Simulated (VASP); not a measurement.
# CoH4 (P3m1) in VASP: a series of runs

Runs on CoH4. Level: PBE. Tasks: single point, relaxation of cell and atoms.

Program: VASP 6.6.1. These are calculated values, not measurements. Logs are shortened: lines on timing, memory, paths and dates and some standing lists are left out, and cuts for length are marked.

## 1. The cell of the first run

The structure is trigonal, space group P3m1 (No. 156). The conventional cell has a = 2.480 Å, b = 2.480 Å, c = 8.287 Å, α = 90.00°, β = 90.00°, γ = 120.00°. Within 2.3 Å of Co (site symmetry 3m) lie 6 H at 1.70 Å. H (site symmetry 3m) has 3 Co at 1.70 Å and 9 H at 2.32 to 2.48 Å within 2.5 Å. H (site symmetry 3m) has 3 Co at 1.70 Å and 9 H at 2.32 to 2.48 Å within 2.5 Å. H (site symmetry 3m) has 1 H at 0.74 Å within 1.0 Å. Within 1.0 Å of H (site symmetry 3m) lie 1 H at 0.74 Å.

## 2. Single point, PBE

INCAR

```
PREC = Accurate ; ENCUT = 520
EDIFF = 1E-6 ; ISMEAR = 0
SIGMA = 0.1 ; LREAL = False
LASPH = True ; NELM = 60
ALGO = Normal ; ISIF = 2
LWAVE = False ; LCHARG = False
GGA = PE ; NBANDS = 14
```

KPOINTS

```
Automatic mesh
0
Gamma
  12 12 4
```

POSCAR

```
CoH4
1.0
    2.4804285209      0.0000000000      0.0000000000
   -1.2402142604      2.1481141114      0.0000000000
    0.0000000000      0.0000000000      8.2874952051
Co H
1 4
Direct
    0.6666666667      0.3333333333      0.2295770490
    0.3333333333      0.6666666667      0.1194678907
    0.0000000000      0.0000000000      0.3396847181
    0.3333333333      0.6666666667      0.6780711525
    0.3333333333      0.6666666667      0.7676404095
```

Potentials or basis: VASP PAW PBE potentials, release 64 (Co, H).

Launch:

```bash
cat potpaw_PBE.64/Co/POTCAR potpaw_PBE.64/H/POTCAR > POTCAR
mpirun -np 1 vasp_std > vasp.out
```

OUTCAR:

```text
PREC = Accurate
   ENCUT = 520
   EDIFF = 1E-6
   ISMEAR = 0
   LREAL = False
   LASPH = True
   NELM = 60
   ISIF = 2
   GGA = PE

 ion  position               nearest neighbor table
   1  0.667  0.333  0.230-   3 1.70   3 1.70   3 1.70   2 1.70   2 1.70   2 1.70
   2  0.333  0.667  0.119-   1 1.70   1 1.70   1 1.70
   3  0.000  0.000  0.340-   1 1.70   1 1.70   1 1.70
   4  0.333  0.667  0.678-   5 0.74
   5  0.333  0.667  0.768-   4 0.74

  LATTYP: Found a hexagonal cell.
 ALAT       =     2.4804285209
 C/A-ratio  =     3.3411546171

  Lattice vectors:

 A1 = (   2.4804285209,   0.0000000000,   0.0000000000)
 A2 = (  -1.2402142604,   2.1481141114,   0.0000000000)
 A3 = (   0.0000000000,   0.0000000000,   8.2874952051)

Analysis of symmetry for initial positions (statically):
=====================================================================
 Subroutine PRICEL returns:
 Original cell was already a primitive cell.

 Routine SETGRP: Setting up the symmetry group for a
 hexagonal supercell.

 Subroutine GETGRP returns: Found  6 space group operations
 (whereof  6 operations were pure point group operations)
 out of a pool of 24 trial point group operations.

The static configuration has the point symmetry C_3v.

Analysis of symmetry for dynamics (positions and initial velocities):
=====================================================================
 Subroutine PRICEL returns:
 Original cell was already a primitive cell.

 Routine SETGRP: Setting up the symmetry group for a
 hexagonal supercell.

 Subroutine GETGRP returns: Found  6 space group operations
 (whereof  6 operations were pure point group operations)
 out of a pool of 24 trial point group operations.

The dynamic configuration has the point symmetry C_3v.

 Subroutine INISYM returns: Found  6 space group operations
 (whereof  6 operations are pure point group operations),
 and found     1 'primitive' translations

----------------------------------------------------------------------------------------

                                     Primitive cell

  volume of cell :      44.1578

  direct lattice vectors                    reciprocal lattice vectors
     2.480428521  0.000000000  0.000000000     0.403156145  0.232762309  0.000000000
    -1.240214260  2.148114111  0.000000000     0.000000000  0.465524617  0.000000000
     0.000000000  0.000000000  8.287495205     0.000000000  0.000000000  0.120663720

  length of vectors
     2.480428521  2.480428521  8.287495205     0.465524617  0.465524617  0.120663720

  position of ions in fractional coordinates (direct lattice)
     0.666666667  0.333333333  0.229577049
     0.333333333  0.666666667  0.119467891
     0.000000000  0.000000000  0.339684718
     0.333333333  0.666666667  0.678071153
     0.333333333  0.666666667  0.767640409

  ion indices of the primitive-cell ions
   primitive index   ion index
                 1           1
                 2           2
                 3           3
                 4           4
                 5           5

----------------------------------------------------------------------------------------

 KPOINTS: Automatic mesh

Automatic generation of k-mesh.
 Grid dimensions read from file:
 generate k-points for:   12   12    4

 Generating k-lattice:

  Cartesian coordinates                     Fractional coordinates (reciprocal lattice)
     0.033596345  0.019396859  0.000000000     0.083333333  0.000000000  0.000000000
     0.000000000  0.038793718  0.000000000     0.000000000  0.083333333  0.000000000
     0.000000000  0.000000000  0.030165930     0.000000000  0.000000000  0.250000000

  Length of vectors
     0.038793718  0.038793718  0.030165930

  Shift w.r.t. Gamma in fractional coordinates (k-lattice)
     0.000000000  0.000000000  0.000000000

 Subroutine IBZKPT returns following result:
 ===========================================

 Found     69 irreducible k-points:

 Following reciprocal coordinates:
            Coordinates               Weight
  0.000000  0.000000  0.000000      1.000000
  0.083333  0.000000  0.000000      6.000000
  0.166667  0.000000  0.000000      6.000000
  0.250000  0.000000  0.000000      6.000000
  0.333333  0.000000  0.000000      6.000000
  0.416667  0.000000  0.000000      6.000000
[... 16 lines left out ...]
  0.166667  0.000000  0.250000      6.000000
  0.000000  0.166667  0.250000      6.000000
 [... further k-points ...]
   k-points           NKPTS =     69   k-points in BZ     NKDIM =     69   number of bands    NBANDS=     14
   number of dos      NEDOS =    301   number of ions     NIONS =      5
   total plane-waves  NPLWV =  20736
   dimension x,y,z NGX =    18 NGY =   18 NGZ =   64
   dimension x,y,z NGXF=    36 NGYF=   36 NGZF=  128
   ions per type =               1   4
   NGX,Y,Z   is equivalent  to a cutoff of  12.06, 12.06, 12.84 a.u.
   NGXF,Y,Z  is equivalent  to a cutoff of  24.13, 24.13, 25.68 a.u.
 SYSTEM =  unknown system
[... 70 lines left out ...]
     11      12.7688      0.00000
     12      14.7324      0.00000
     13      18.2463      0.00000
     14      19.7395      0.00000

 k-point     2 :       0.0833    0.0000    0.0000
  band No.  band energies     occupation
      1      -9.6112      2.00000
      2      -6.7164      2.00000
      3      -4.8700      2.00000
      4      -1.9736      2.00000
      5      -1.9064      2.00000
      6      -1.7599      2.00000
      7      -0.1120      1.91314
      8       0.0080      1.01135
      9       4.0820      0.00000
     10       6.6239      0.00000
     11      12.8885      0.00000
     12      14.6274      0.00000
     13      17.7311      0.00000
     14      18.6582      0.00000

 k-point     3 :       0.1667    0.0000    0.0000
  band No.  band energies     occupation
      1      -8.9499      2.00000
      2      -6.2603      2.00000
      3      -4.9596      2.00000
      4      -2.1342      2.00000
      5      -1.6320      2.00000
      6      -1.4260      2.00000
      7      -0.1894      1.99499
      8       0.3398      0.00000
      9       4.7763      0.00000
     10       7.0685      0.00000
     11      12.9360      0.00000
     12      14.0590      0.00000
     13      16.0293      0.00000
     14      16.6943      0.00000

 k-point     4 :       0.2500    0.0000    0.0000
  band No.  band energies     occupation
      1      -7.9435      2.00000
      2      -5.5611      2.00000
      3      -5.0807      2.00000
      4      -2.3692      2.00000
      5      -1.2231      2.00000
      6      -0.9477      2.00000
      7      -0.2864      1.99997
      8       1.0050      0.00000
      9       5.8410      0.00000
     10       7.7639      0.00000
     11      11.5447      0.00000
     12      12.6519      0.00000
     13      13.7776      0.00000
     14      15.9334      0.00000

 k-point     5 :       0.3333    0.0000    0.0000
  band No.  band energies     occupation
      1      -6.8449      2.00000
      2      -5.0749      2.00000
      3      -4.7195      2.00000
      4      -2.6095      2.00000
      5      -0.8183      2.00000
      6      -0.5309      2.00000
      7      -0.2794      1.99995
      8       2.0200      0.00000
      9       6.9980      0.00000
     10       8.3619      0.00000
     11       9.5234      0.00000
[... 276 lines left out ...]
 k-point    22 :       0.0000    0.0833    0.2500
  band No.  band energies     occupation
      1      -9.6084      2.00000
      2      -6.7452      2.00000
      3      -4.8188      2.00000
      4      -1.9808      2.00000
      5      -1.9208      2.00000
      6      -1.7599      2.00000
      7      -0.1121      1.91314
      8       0.0170      0.91053
      9       3.7995      0.00000
     10       7.3265      0.00000
     11      11.5344      0.00000
     12      15.6203      0.00000
     13      17.8111      0.00000
     14      18.6687      0.00000

 k-point    23 :       0.1667    0.0000    0.2500
  band No.  band energies     occupation
      1      -8.9469      2.00000
      2      -6.2932      2.00000
      3      -4.9145      2.00000
      4      -2.1377      2.00000
      5      -1.6430      2.00000
      6      -1.4260      2.00000
      7      -0.1894      1.99498
      8       0.3660      0.00000
      9       4.4330      0.00000
     10       7.8032      0.00000
     11      11.8525      0.00000
     12      14.6065      0.00000
     13      15.6752      0.00000
     14      16.7573      0.00000

 k-point    24 :       0.0000    0.1667    0.2500
  band No.  band energies     occupation
      1      -8.9470      2.00000
      2      -6.2907      2.00000
      3      -4.9196      2.00000
      4      -2.1257      2.00000
      5      -1.6534      2.00000
      6      -1.4260      2.00000
      7      -0.1894      1.99499
      8       0.3705      0.00000
      9       4.4164      0.00000
     10       7.8394      0.00000
     11      11.8081      0.00000
     12      14.3573      0.00000
     13      16.2199      0.00000
     14      16.7274      0.00000

 [... further k-points ...]
[... 5 lines left out ...]
  --------------------------------------------------------------------------------------
  -------------------------------------------------------------------------------------
  Total       -0.0732187     -0.0732187     -0.0725378     -0.0000000      0.0000000      0.0000000
  in kB       -2.6565935     -2.6565935     -2.6318877     -0.0000000      0.0000000      0.0000000
  external PRESSURE =      -2.6483582 kB  Pullay stress =       0.0000000 kB

 VOLUME and BASIS-vectors are now :
 -----------------------------------------------------------------------------
  energy-cutoff  :      520.00
  volume of cell :       44.16
      direct lattice vectors                 reciprocal lattice vectors
     2.480428521  0.000000000  0.000000000     0.403156145  0.232762309  0.000000000
    -1.240214260  2.148114111  0.000000000     0.000000000  0.465524617  0.000000000
     0.000000000  0.000000000  8.287495205     0.000000000  0.000000000  0.120663720

 POSITION                                       TOTAL-FORCE (eV/Angst)
 -----------------------------------------------------------------------------------
      1.24021      0.71604      1.90262         0.000000      0.000000      0.000069
     -0.00000      1.43208      0.99009        -0.000000      0.000000      0.003356
      0.00000      0.00000      2.81514        -0.000000      0.000000     -0.003585
     -0.00000      1.43208      5.61951        -0.000000      0.000000      0.010998
     -0.00000      1.43208      6.36182        -0.000000      0.000000     -0.010839
 -----------------------------------------------------------------------------------
    total drift:                               -0.000000     -0.000000     -0.000064

  FREE ENERGIE OF THE ION-ELECTRON SYSTEM (eV)
  ---------------------------------------------------
  free  energy   TOTEN  =       -20.1531813099 eV

  energy  without entropy=      -20.1420857834  energy(sigma->0) =      -20.14763355
```

Wall time 56 s (1 thread of Intel Xeon 8259CL, shared host); peak memory 0.18 GiB.

What came out:

```
Free energy            : -20.1532 eV
Pressure               : -0.3 GPa
Largest force          : 0.011 eV/Å
Band gap on the k mesh : zero (an odd number of electrons rules out a gap without spin polarisation)
```

Forces in eV/Å, atoms in the order of the input:
```
Co   0.000  0.000  0.000
H    0.000  0.000  0.003
H    0.000  0.000 -0.004
H    0.000  0.000  0.011
H    0.000  0.000 -0.011
```

Caveat: the run has no spin polarisation. Spin polarisation is off, so any magnetic state and its effect on volume and gap are missing.

## 3. Relaxation of cell and atoms, PBE

This run uses another cell than the first one, of 8.96 Å³/atom.

INCAR

```
SYSTEM = CoH4
  PREC = Accurate
  ENCUT = 600
  EDIFF = 1E-6
  ISMEAR = 0
  SIGMA = 0.1
  LREAL = .FALSE.
  LASPH = .TRUE.
  NELM = 80
  ALGO = Normal
  ISIF = 3
  LWAVE = .FALSE.
  LCHARG = .FALSE.
  GGA = PE
  IBRION = 2
  NSW = 60
  EDIFFG = -0.01
```

KPOINTS

```
Automatic mesh
0
G
  12 12 4
  0 0 0
```

POSCAR

```
CoH4
1.0
    2.4995204803      0.0000000000      0.0000000000
   -1.2497602401      2.1646482333      0.0000000000
    0.0000000000      0.0000000000      8.2835913958
Co H
1 4
Direct
    0.6666666667      0.3333333333      0.2297147217
    0.3333333333      0.6666666667      0.1209884614
    0.0000000000      0.0000000000      0.3384324790
    0.3333333333      0.6666666667      0.6778216513
    0.3333333333      0.6666666667      0.7674839064
```

Potentials or basis: VASP PAW PBE potentials, release 64 (Co, H).

Launch:

```bash
cat potpaw_PBE.64/Co/POTCAR potpaw_PBE.64/H/POTCAR > POTCAR
mpirun -np 1 vasp_std > vasp.out
```

It took 5.3 min on 1 thread of Intel Xeon 8259CL, shared host; peak memory 0.2 GiB.

It converged, with:

* Free energy: -20.1559 eV
* Relaxed volume: 8.84 Å³/atom
* Relaxed cell: a = 2.479 Å, b = 2.479 Å, c = 8.303 Å, α = 90.00°, β = 90.00°, γ = 120.00°
* Space group after relaxing (to 0.1 Å): P3m1 (No. 156)
* Energy gained by relaxing: 0.7 meV/atom
* Ionic steps: 11
* Pressure after relaxing: 0.0 GPa
* Band gap on the k mesh: zero (an odd number of electrons rules out a gap without spin polarisation)

Forces in eV/Å, atoms in the order of the input:
```
Co   0.000  0.000  0.000
H    0.000  0.000 -0.003
H    0.000  0.000  0.002
H    0.000  0.000  0.000
H    0.000  0.000  0.001
```

The path:
| step | energy change (eV) | largest force (eV/Å) | pressure (GPa) | volume (Å³) |
| --- | --- | --- | --- | --- |
| 1 | 0.0000 | 0.0186 | -1.02 | 44.82 |
| 2 | -0.0025 | 0.0426 | -0.29 | 44.45 |
| 3 | -0.0029 | 0.0733 | 0.04 | 44.26 |
| 4 | -0.0029 | 0.0833 | 0.22 | 44.20 |
| 5 | -0.0024 | 0.2644 | 0.05 | 44.11 |
| 6 | -0.0032 | 0.0585 | 0.12 | 44.17 |
| 7 | -0.0036 | 0.0270 | 0.08 | 44.18 |
| 8 | -0.0037 | 0.0134 | 0.02 | 44.18 |
| 9 | -0.0037 | 0.0120 | 0.05 | 44.18 |
| 10 | -0.0037 | 0.0360 | -0.10 | 44.21 |
| 11 | -0.0037 | 0.0025 | -0.05 | 44.19 |

Final structure:
```
Co H
1.0
     2.47898    0.00000    0.00000
    -1.23949    2.14686    0.00000
     0.00000    0.00000    8.30305
Co H
1 4
Direct
  0.66667 0.33333 0.22972
  0.33333 0.66667 0.11983
  0.00000 0.00000 0.33959
  0.33333 0.66667 0.67799
  0.33333 0.66667 0.76732
```

Levels at points of the mesh, in eV from the Fermi level:
| k point | band 3 | band 4 | band 5 | band 6 | band 7 | band 8 | band 9 | band 10 |
| --- | --- | --- | --- | --- | --- | --- | --- | --- |
| (0.00, 0.00, 0.00) | -4.86 | -2.06 | -1.89 | -1.89 | -0.09 | -0.09 | 3.82 | 6.44 |
| (0.50, 0.00, 0.00) | -3.67 | -3.14 | -0.56 | -0.50 | 0.20 | 3.98 | 5.94 | 7.36 |
| (0.00, 0.00, 0.50) | -4.75 | -2.11 | -1.89 | -1.89 | -0.09 | -0.09 | 3.37 | 8.02 |
| (0.50, 0.00, 0.50) | -3.72 | -3.13 | -0.56 | -0.50 | 0.20 | 3.99 | 5.89 | 7.52 |

Caveat: the run has no spin polarisation. Spin polarisation is off, so any magnetic state and its effect on volume and gap are missing.

## 4. Single point, PBE, collinear spin, ferromagnetic start

This run uses another cell than the first one, of 8.96 Å³/atom.

INCAR

```
ALGO     = Normal         # electronic algorithm
EDIFF    = 1E-6           # SCF threshold, eV
ENCUT    = 520            # plane-wave cutoff, eV
GGA      = PE             # functional
ISIF     = 2              # what is computed and relaxed
ISMEAR   = 0              # smearing method
ISPIN    = 2              # spin polarisation
LASPH    = T              # aspherical terms in the spheres
LCHARG   = F              # write CHGCAR
LMAXMIX  = 4              # l up to which the mixer works
LORBIT   = 11             # projections on sites
LREAL    = F              # projectors in reciprocal space
LWAVE    = F              # write WAVECAR
MAGMOM   = 1.3 0 0 0 0    # initial moments
NBANDS   = 18             # bands
NELM     = 150            # most SCF steps
PREC     = Accurate       # precision mode
SIGMA    = 0.1            # smearing width, eV
```

KPOINTS

```
k-points
0
Gamma
  12 12 4
```

POSCAR is that of step 3.

Launch:

```bash
cat potpaw_PBE.64/Co/POTCAR potpaw_PBE.64/H/POTCAR > POTCAR
mpirun -np 1 vasp_std > vasp.out
```

Wall time 3.4 min (1 thread of Intel Xeon 8259CL, shared host); peak memory 0.24 GiB.

The run converged. Its results:

- Free energy: -20.1665 eV
- Pressure: -0.2 GPa
- Largest force: 0.010 eV/Å
- Net moment: 0.73 μB per cell
- Site moments: Co +0.78; H -0.01, -0.00 (each value once) μB
- Valence electrons inside the program's atomic spheres: Co 8.45; H 0.55, 0.65 (each value once)

Forces on the atoms (eV/Å):
```
Co   0.000  0.000  0.000
H    0.000  0.000  0.000
H    0.000  0.000  0.000
H    0.000  0.000  0.010
H    0.000  0.000 -0.010
```

Levels at points of the mesh, in eV from the Fermi level:
Spin up:
| k point | band 4 | band 5 | band 6 | band 7 | band 8 | band 9 | band 10 | band 11 |
| --- | --- | --- | --- | --- | --- | --- | --- | --- |
| (0.00, 0.00, 0.00) | -2.31 | -2.28 | -2.28 | -0.73 | -0.73 | 3.85 | 6.40 | 12.69 |
| (0.50, 0.00, 0.00) | -3.50 | -1.14 | -0.89 | -0.32 | 3.60 | 5.85 | 7.09 | 8.08 |
| (0.00, 0.00, 0.50) | -2.36 | -2.28 | -2.28 | -0.73 | -0.73 | 3.37 | 8.02 | 10.13 |
| (0.50, 0.00, 0.50) | -3.49 | -1.14 | -0.89 | -0.32 | 3.61 | 5.79 | 7.23 | 8.43 |
Spin down:
| k point | band 2 | band 3 | band 4 | band 5 | band 6 | band 7 | band 8 | band 9 | band 10 | band 11 |
| --- | --- | --- | --- | --- | --- | --- | --- | --- | --- | --- |
| (0.00, 0.00, 0.00) | -6.83 | -4.83 | -1.93 | -1.50 | -1.50 | 0.22 | 0.22 | 3.85 | 6.47 | 12.63 |
| (0.50, 0.00, 0.00) | -4.02 | -3.72 | -2.79 | -0.41 | -0.27 | 0.63 | 4.06 | 5.84 | 7.31 | 8.11 |
| (0.00, 0.00, 0.50) | -6.89 | -4.72 | -1.99 | -1.50 | -1.50 | 0.22 | 0.22 | 3.41 | 8.00 | 10.19 |
| (0.50, 0.00, 0.50) | -3.99 | -3.76 | -2.79 | -0.41 | -0.27 | 0.63 | 4.07 | 5.79 | 7.48 | 8.46 |

## 5. Summary

| task | spin | cell | cutoff (eV) | gap on the mesh (eV) | pressure (GPa) | largest force (eV/Å) |
| --- | --- | --- | --- | --- | --- | --- |
| single point | off | a = 2.480, b = 2.480, c = 8.287 Å, angles 90.0, 90.0, 120.0°, 5 atoms, atomic positions A | 520 | none | -0.3 | 0.01 |
| relaxation of cell and atoms | off | relaxed from a = 2.500, b = 2.500, c = 8.284 Å, angles 90.0, 90.0, 120.0°, 5 atoms, atomic positions B | 600 | none | 0.0 | - |
| single point | collinear, ferromagnetic start | a = 2.500, b = 2.500, c = 8.284 Å, angles 90.0, 90.0, 120.0°, 5 atoms, atomic positions B | 520 | none | -0.2 | 0.01 |

Alike in all rows: level PBE; potentials or basis VASP PAW PBE potentials, release 64 (Co, H); k mesh 12 × 12 × 4; smearing gaussian 0.1 eV.

Total energies depend on the potentials used, so only differences within one code and one set of settings carry meaning.
